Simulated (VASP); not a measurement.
# Ag in VASP: further runs

The runs below take Ag through single point, with r2SCAN.

All numbers are computed with VASP 6.6.1; they aren't measurements. Logs are shortened: lines on timing, memory, paths and dates and some standing lists are left out, and cuts for length are marked.

### 1 The cell of the first run

Symmetry: Fm-3m, No. 225, cubic system. The conventional cell has a = 4.291 Å, b = 4.291 Å, c = 4.291 Å, α = 90.00°, β = 90.00°, γ = 90.00°. Within 4.0 Å of Ag (site symmetry m-3m) lie 12 Ag at 3.03 Å.

### 2 Single point, r2SCAN (strain +0.050 along x and y, +0.050 along z)

File POSCAR:

```
Ag
1.0
    0.0000000000      2.1452550000      2.1452550000
    2.1452550000      0.0000000000      2.1452550000
    2.1452550000      2.1452550000      0.0000000000
Ag
1
Direct
    0.0000000000      0.0000000000      0.0000000000
```

File INCAR.step1:

```
SYSTEM = Ag
ALGO = Normal
EDIFF = 1E-4
ENCUT = 520
GGA = PE
ISMEAR = 0
LASPH = .TRUE.
LCHARG = .FALSE.
LREAL = .FALSE.
LWAVE = .TRUE.
NBANDS = 12
NELM = 80
PREC = Accurate
SIGMA = 0.15
```

File INCAR.step2:

```
SYSTEM = Ag
ALGO = Normal
EDIFF = 1E-7
ENCUT = 520
ISIF = 2
ISMEAR = 0
ISTART = 1
LASPH = .TRUE.
LCHARG = .TRUE.
LELF = .TRUE.
LMIXTAU = .TRUE.
LREAL = .FALSE.
LVHAR = .TRUE.
LWAVE = .FALSE.
METAGGA = R2SCAN
NBANDS = 12
NELM = 80
PREC = Accurate
SIGMA = 0.15
```

File KPOINTS:

```
k-points
0
G
  20 20 20
  0 0 0
```

Potentials or basis: VASP PAW PBE potentials, release 64 (Ag).

Launch:

```bash
> cat potpaw_PBE.64/Ag/POTCAR > POTCAR
> cp INCAR.step1 INCAR
> mpirun -np 1 vasp_std > vasp.out
> cp INCAR.step2 INCAR
> mpirun -np 1 vasp_std > vasp.out
```

OUTCAR:

```text
SYSTEM = Ag
   EDIFF = 1E-7
   ENCUT = 520
   ISIF = 2
   ISMEAR = 0
   ISTART = 1
   LASPH = .TRUE.
   LREAL = .FALSE.
   METAGGA = R2SCAN
   NELM = 80
   PREC = Accurate

 ion  position               nearest neighbor table
   1  0.000  0.000  0.000-

  LATTYP: Found a face centered cubic cell.
 ALAT       =     4.2905100000

  Lattice vectors:

 A1 = (   0.0000000000,   2.1452550000,   2.1452550000)
 A2 = (   2.1452550000,   0.0000000000,   2.1452550000)
 A3 = (   2.1452550000,   2.1452550000,   0.0000000000)

Analysis of symmetry for initial positions (statically):
=====================================================================
 Subroutine PRICEL returns:
 Original cell was already a primitive cell.

 Routine SETGRP: Setting up the symmetry group for a
 face centered cubic supercell.

 Subroutine GETGRP returns: Found 48 space group operations
 (whereof 48 operations were pure point group operations)
 out of a pool of 48 trial point group operations.

The static configuration has the point symmetry O_h .

Analysis of symmetry for dynamics (positions and initial velocities):
=====================================================================
 Subroutine PRICEL returns:
 Original cell was already a primitive cell.

 Routine SETGRP: Setting up the symmetry group for a
 face centered cubic supercell.

 Subroutine GETGRP returns: Found 48 space group operations
 (whereof 48 operations were pure point group operations)
 out of a pool of 48 trial point group operations.

The dynamic configuration has the point symmetry O_h .

 Subroutine INISYM returns: Found 48 space group operations
 (whereof 48 operations are pure point group operations),
 and found     1 'primitive' translations

----------------------------------------------------------------------------------------

                                     Primitive cell

  volume of cell :      19.7454

  direct lattice vectors                    reciprocal lattice vectors
     0.000000000  2.145255000  2.145255000    -0.233072525  0.233072525  0.233072525
     2.145255000  0.000000000  2.145255000     0.233072525 -0.233072525  0.233072525
     2.145255000  2.145255000  0.000000000     0.233072525  0.233072525 -0.233072525

  length of vectors
     3.033848716  3.033848716  3.033848716     0.403693455  0.403693455  0.403693455

  position of ions in fractional coordinates (direct lattice)
     0.000000000  0.000000000  0.000000000

  ion indices of the primitive-cell ions
   primitive index   ion index
                 1           1

----------------------------------------------------------------------------------------

 KPOINTS: k-points

Automatic generation of k-mesh.
 Grid dimensions read from file:
 generate k-points for:   20   20   20

 Generating k-lattice:

  Cartesian coordinates                     Fractional coordinates (reciprocal lattice)
    -0.011653626  0.011653626  0.011653626     0.050000000  0.000000000  0.000000000
     0.011653626 -0.011653626  0.011653626     0.000000000  0.050000000  0.000000000
     0.011653626  0.011653626 -0.011653626     0.000000000  0.000000000  0.050000000

  Length of vectors
     0.020184673  0.020184673  0.020184673

  Shift w.r.t. Gamma in fractional coordinates (k-lattice)
     0.000000000  0.000000000  0.000000000

 Subroutine IBZKPT returns following result:
 ===========================================

 Found    256 irreducible k-points:

 Following reciprocal coordinates:
            Coordinates               Weight
  0.000000  0.000000  0.000000      1.000000
  0.050000  0.000000  0.000000      8.000000
  0.100000  0.000000  0.000000      8.000000
  0.150000  0.000000  0.000000      8.000000
  0.200000  0.000000  0.000000      8.000000
  0.250000  0.000000  0.000000      8.000000
[... 16 lines left out ...]
 -0.400000  0.050000  0.000000     24.000000
 -0.350000  0.050000  0.000000     24.000000
 [... further k-points ...]
   k-points           NKPTS =    256   k-points in BZ     NKDIM =    256   number of bands    NBANDS=     12
   number of dos      NEDOS =    301   number of ions     NIONS =      1
   total plane-waves  NPLWV =  13824
   dimension x,y,z NGX =    24 NGY =   24 NGZ =   24
   dimension x,y,z NGXF=    48 NGYF=   48 NGZF=   48
   ions per type =               1
   NGX,Y,Z   is equivalent  to a cutoff of  13.15, 13.15, 13.15 a.u.
   NGXF,Y,Z  is equivalent  to a cutoff of  26.30, 26.30, 26.30 a.u.
 SYSTEM =  Ag
   PREC   = accura    normal or accurate (medium, high low for compatibility)
   ISTART =      1    job   : 0-new  1-cont  2-samecut
   ICHARG =      0    charge: 1-file 2-atom 10-const
   ISPIN  =      1    spin polarized calculation?
   LNONCOLLINEAR =      F non collinear calculations
   LSORBIT =      F    spin-orbit coupling
   LASPH  =      T    aspherical Exc in radial PAW
   ENCUT  =  520.0 eV  38.22 Ry    6.18 a.u.   5.64  5.64  5.64*2*pi/ulx,y,z
   NELM   =     80;   NELMIN=  2; NELMDL=  0     # of ELM steps
   EDIFF  = 0.1E-06   stopping-criterion for ELM
   LREAL  =      F    real-space projection
   EDIFFG = 0.1E-05   stopping-criterion for IOM
   NSW    =      0    number of steps for IOM
   IBRION =     -1    ionic relax: 0-MD 1-quasi-New 2-CG
   NFREE  =      0    steps in history (QN), initial steepest desc. (CG)
   ISIF   =      2    stress and relaxation
   ISYM   =      2    0-nonsym 1-usesym 2-fastsym
   POTIM  = 0.5000    time-step for ionic-motion
   TEBEG  =    0.0;   TEEND  =   0.0 temperature during run
   PSTRESS=    0.0 pullay stress
   NELECT =      11.0000    total number of electrons
   NUPDOWN=      -1.0000    fix difference up-down
   EMIN   =  10.00;   EMAX   =-10.00  energy-range for DOS
   EFERMI =   0.00;   METHOD = LEGACY
   ISMEAR =     0;   SIGMA  =   0.15  broadening in eV -4-tet -1-fermi 0-gaus
   EFERMI_NEDOS =   21; number of points for ismear=-14 and -15
   IALGO  =     38    algorithm
   IMIX   =      4    mixing-type and parameters
     AMIX     =   0.40;   BMIX     =  1.00
     AMIX_MAG =   1.60;   BMIX_MAG =  1.00
  volume/ion in A,a.u.               =      19.75       133.25
  Fermi-wavevector in a.u.,A,eV,Ry     =   1.347049  2.545554 24.688338  1.814542
  Thomas-Fermi vector in A             =   2.474831
   LORBIT       =      0    0 simple, 1 ext, 2 COOP (PROOUT), +10 PAW based schemes
   METAGGA = R2SCAN    functional components
   LHFCALC =     F    Hartree Fock is set to
   AEXX    =    0.0000 exact exchange contribution
   IVDW    =     0    specifies the selected vdW correction
   LEPSILON=     F    determine dielectric tensor
   LRPA    =     F    only Hartree local field effects (RPA)
 non-spin polarized calculation
 Gauss-broadening in eV      SIGMA  =   0.15
  energy-cutoff  :      520.00
  volume of cell :       19.75
 maximum number of plane-waves:       544
   NGX = 11   NGY = 11   NGZ = 11

 number of electron      10.9999997 magnetization

 Free energy of the ion-electron system (eV)
  ---------------------------------------------------
  ext. energy  EPLUGINS =         0.00000000
  ---------------------------------------------------
  free energy    TOTEN  =       -21.27886191 eV

  energy without entropy =      -21.27628312  energy(sigma->0) =      -21.27757251

 E-fermi :   6.6090     XC(G=0): -11.9802

 val. band max:        6.5908252711   @ k =   0.4500   0.4000   0.0500
 cond. band min:       6.6231781442   @ k =   0.5000   0.0000   0.0000
 fundamental gap:      0.0323528732
 Fermi energy:         6.6089778541

 k-point     1 :       0.0000    0.0000    0.0000
  band No.  band energies     occupation
      1      -0.3399      2.00000
      2       1.9073      2.00000
      3       1.9073      2.00000
      4       1.9073      2.00000
      5       2.7071      2.00000
      6       2.7071      2.00000
      7      22.7778      0.00000
      8      25.5854      0.00000
      9      25.5854      0.00000
     10      25.5854      0.00000
     11      30.2389      0.00000
     12      30.4701      0.00000

 k-point     2 :       0.0500    0.0000    0.0000
  band No.  band energies     occupation
      1      -0.2679      2.00000
      2       1.8940      2.00000
      3       1.9250      2.00000
      4       1.9250      2.00000
      5       2.7008      2.00000
      6       2.7008      2.00000
      7      22.7478      0.00000
      8      24.8567      0.00000
      9      25.5747      0.00000
     10      25.5747      0.00000
     11      30.0578      0.00000
     12      30.4671      0.00000

 k-point     3 :       0.1000    0.0000    0.0000
  band No.  band energies     occupation
      1      -0.0588      2.00000
      2       1.8633      2.00000
      3       1.9723      2.00000
      4       1.9723      2.00000
      5       2.6876      2.00000
      6       2.6876      2.00000
      7      22.2970      0.00000
      8      23.7589      0.00000
      9      25.5347      0.00000
     10      25.5347      0.00000
     11      29.4203      0.00000
     12      30.3930      0.00000
[... 286 lines left out ...]
 k-point    23 :      -0.4000    0.0500    0.0000
  band No.  band energies     occupation
      1       0.7667      2.00000
      2       1.9073      2.00000
      3       1.9430      2.00000
      4       3.1896      2.00000
      5       3.2052      2.00000
      6       5.4977      2.00000
      7      11.1642      0.00000
      8      21.9027      0.00000
      9      23.0633      0.00000
     10      24.0067      0.00000
     11      28.1343      0.00000
     12      28.5693      0.00000

 k-point    24 :      -0.3500    0.0500    0.0000
  band No.  band energies     occupation
      1       0.8219      2.00000
      2       1.9522      2.00000
      3       1.9831      2.00000
      4       3.0587      2.00000
      5       3.0677      2.00000
      6       4.4546      2.00000
      7      12.7818      0.00000
      8      22.0306      0.00000
      9      23.3287      0.00000
     10      24.6466      0.00000
     11      28.0626      0.00000
     12      28.5141      0.00000

 [... further k-points ...]

------------------------ aborting loop because EDIFF is reached ----------------------------------------

  FORCE on cell =-STRESS in cart. coord.  units (eV):
  Direction    XX          YY          ZZ          XY          YZ          ZX
  --------------------------------------------------------------------------------------
  -------------------------------------------------------------------------------------
  Total       -1.1594398     -1.1594398     -1.1594398      0.0000000      0.0000000      0.0000000
  in kB      -94.0788514    -94.0788514    -94.0788514      0.0000000      0.0000000      0.0000000
  external PRESSURE =     -94.0788514 kB  Pullay stress =       0.0000000 kB

 VOLUME and BASIS-vectors are now :
 -----------------------------------------------------------------------------
  energy-cutoff  :      520.00
  volume of cell :       19.75
      direct lattice vectors                 reciprocal lattice vectors
     0.000000000  2.145255000  2.145255000    -0.233072525  0.233072525  0.233072525
     2.145255000  0.000000000  2.145255000     0.233072525 -0.233072525  0.233072525
     2.145255000  2.145255000  0.000000000     0.233072525  0.233072525 -0.233072525

 POSITION                                       TOTAL-FORCE (eV/Angst)
 -----------------------------------------------------------------------------------
      0.00000      0.00000      0.00000         0.000000     -0.000000      0.000000
 -----------------------------------------------------------------------------------
    total drift:                               -0.000000     -0.000000      0.000000

  FREE ENERGIE OF THE ION-ELECTRON SYSTEM (eV)
  ---------------------------------------------------
  free  energy   TOTEN  =       -21.2788619095 eV

  energy  without entropy=      -21.2762831154  energy(sigma->0) =      -21.27757251
```

Run time: 2.5 min. Hardware: 1 thread of AMD EPYC 9R45 (Zen 5), shared host; peak memory 0.16 GiB.

Results:

| Item | Value |
| --- | --- |
| Free energy | -21.2789 eV |
| Pressure | -9.4 GPa |
| Band gap on the k mesh | zero (an odd number of electrons rules out a gap without spin polarisation) |

Caveat: the cell differs from its parent crystal (strain +0.050 along x and y, +0.050 along z); the cell stands under tension; the PAW data sets were made with another functional, which shifts forces and pressure a little.

### 3 Single point, r2SCAN (strain -0.050 along x and y, -0.025 along z)

File POSCAR:

```
Ag
1.0
    0.0000000000      1.9409450000      1.9920225000
    1.9409450000      0.0000000000      1.9920225000
    1.9409450000      1.9409450000      0.0000000000
Ag
1
Direct
    0.0000000000      0.0000000000      0.0000000000
```

File INCAR.step1:

```
PREC = Accurate ; ENCUT = 520
ISMEAR = 0 ; SIGMA = 0.15
LREAL = F ; LASPH = T
NELM = 80 ; NBANDS = 12
GGA = PE ; ALGO = Normal
EDIFF = 1E-4 ; LWAVE = T
LCHARG = F
```

File INCAR.step2:

```
PREC = Accurate ; ENCUT = 520
EDIFF = 1E-6 ; ISMEAR = 0
SIGMA = 0.15 ; LREAL = F
LASPH = T ; NELM = 80
ALGO = Normal ; ISIF = 2
LWAVE = F ; LCHARG = F
METAGGA = R2SCAN ; LMIXTAU = T
NBANDS = 12 ; ISTART = 1
```

File KPOINTS:

```
regular mesh
0
Gamma
  20 20 20
```

Potentials or basis: VASP PAW PBE potentials, release 64 (Ag).

Launch:

```bash
> cat potpaw_PBE.64/Ag/POTCAR > POTCAR
> cp INCAR.step1 INCAR
> mpirun -np 1 vasp_std > vasp.out
> cp INCAR.step2 INCAR
> mpirun -np 1 vasp_std > vasp.out
```

OUTCAR:

```text
PREC = Accurate
   ENCUT = 520
   EDIFF = 1E-6
   ISMEAR = 0
   LREAL = F
   LASPH = T
   NELM = 80
   ISIF = 2
   METAGGA = R2SCAN
   ISTART = 1

 ion  position               nearest neighbor table
   1  0.000  0.000  0.000-

  LATTYP: Found a body centered tetragonal cell.
 ALAT       =     2.7449107428
 C/A-ratio  =     1.4514297088

  Lattice vectors:

 A1 = (  -1.9409450000,   0.0000000000,   1.9920225000)
 A2 = (   1.9409450000,   0.0000000000,   1.9920225000)
 A3 = (   0.0000000000,   1.9409450000,  -1.9920225000)

Analysis of symmetry for initial positions (statically):
=====================================================================
 Subroutine PRICEL returns:
 Original cell was already a primitive cell.

 Routine SETGRP: Setting up the symmetry group for a
 body centered tetragonal supercell.

 Subroutine GETGRP returns: Found 16 space group operations
 (whereof 16 operations were pure point group operations)
 out of a pool of 16 trial point group operations.

The static configuration has the point symmetry D_4h.

[... 167 lines left out ...]
  band No.  band energies     occupation
      1       1.3369      2.00000
      2       4.5309      2.00000
      3       4.7374      2.00000
      4       4.7374      2.00000
      5       5.8676      2.00000
      6       6.0861      2.00000
      7      27.2484      0.00000
      8      31.4376      0.00000
      9      31.9525      0.00000
     10      31.9525      0.00000
     11      37.0631      0.00000
     12      39.0083      0.00000
[... 331 lines left out ...]
 k-point    24 :      -0.3500    0.0500    0.0000
  band No.  band energies     occupation
      1       2.8858      2.00000
      2       4.6319      2.00000
      3       4.8673      2.00000
      4       6.3542      2.00000
      5       6.5286      2.00000
      6       7.7116      2.00000
      7      18.2240      0.00000
      8      26.8533      0.00000
      9      30.0147      0.00000
     10      32.2203      0.00000
     11      35.6236      0.00000
     12      35.9851      0.00000

 [... further k-points ...]

------------------------ aborting loop because EDIFF is reached ----------------------------------------

  FORCE on cell =-STRESS in cart. coord.  units (eV):
  Direction    XX          YY          ZZ          XY          YZ          ZX
  --------------------------------------------------------------------------------------
  -------------------------------------------------------------------------------------
  Total        2.1527514      2.1527514      1.9879140      0.0000000     -0.0000000     -0.0000000
  in kB      229.8019858    229.8019858    212.2059094      0.0000000     -0.0000000     -0.0000000
  external PRESSURE =     223.9366270 kB  Pullay stress =       0.0000000 kB

 VOLUME and BASIS-vectors are now :
 -----------------------------------------------------------------------------
  energy-cutoff  :      520.00
  volume of cell :       15.01
      direct lattice vectors                 reciprocal lattice vectors
     0.000000000  1.940945000  1.992022500    -0.257606475  0.257606475  0.251001181
     1.940945000  0.000000000  1.992022500     0.257606475 -0.257606475  0.251001181
     1.940945000  1.940945000  0.000000000     0.257606475  0.257606475 -0.251001181

 POSITION                                       TOTAL-FORCE (eV/Angst)
 -----------------------------------------------------------------------------------
      0.00000      0.00000      0.00000         0.000000     -0.000000      0.000000
 -----------------------------------------------------------------------------------
    total drift:                               -0.000000     -0.000000      0.000000

  FREE ENERGIE OF THE ION-ELECTRON SYSTEM (eV)
  ---------------------------------------------------
  free  energy   TOTEN  =       -21.2220426507 eV

  energy  without entropy=      -21.2196707976  energy(sigma->0) =      -21.22085672
```

OUTCAR.step1:

```text
PREC = Accurate
   ENCUT = 520
   ISMEAR = 0
   LREAL = F
   LASPH = T
[... 577 lines left out ...]

 POSITION                                       TOTAL-FORCE (eV/Angst)
 -----------------------------------------------------------------------------------
      0.00000      0.00000      0.00000        -0.000000      0.000000      0.000000
 -----------------------------------------------------------------------------------
    total drift:                               -0.000000     -0.000000     -0.000000

  FREE ENERGIE OF THE ION-ELECTRON SYSTEM (eV)
  ---------------------------------------------------
  free  energy   TOTEN  =        -2.5329586745 eV

  energy  without entropy=       -2.5304079807  energy(sigma->0) =       -2.53168333
```

Wall time 4.2 min (1 thread of AMD EPYC 9R45 (Zen 5), shared host); peak memory 0.2 GiB.

What came out:

| Property | Result |
| --- | --- |
| Free energy | -21.2220 eV |
| Pressure | 22.4 GPa |
| Band gap on the k mesh | zero (an odd number of electrons rules out a gap without spin polarisation) |

Caveat: the cell differs from its parent crystal (strain -0.050 along x and y, -0.025 along z); the cell stands under pressure; the PAW data sets were made with another functional, which shifts forces and pressure a little.

(Part 1 of 3 ends here.)

The gap in the log of VASP goes by the Fermi energy; the results here count the filled bands.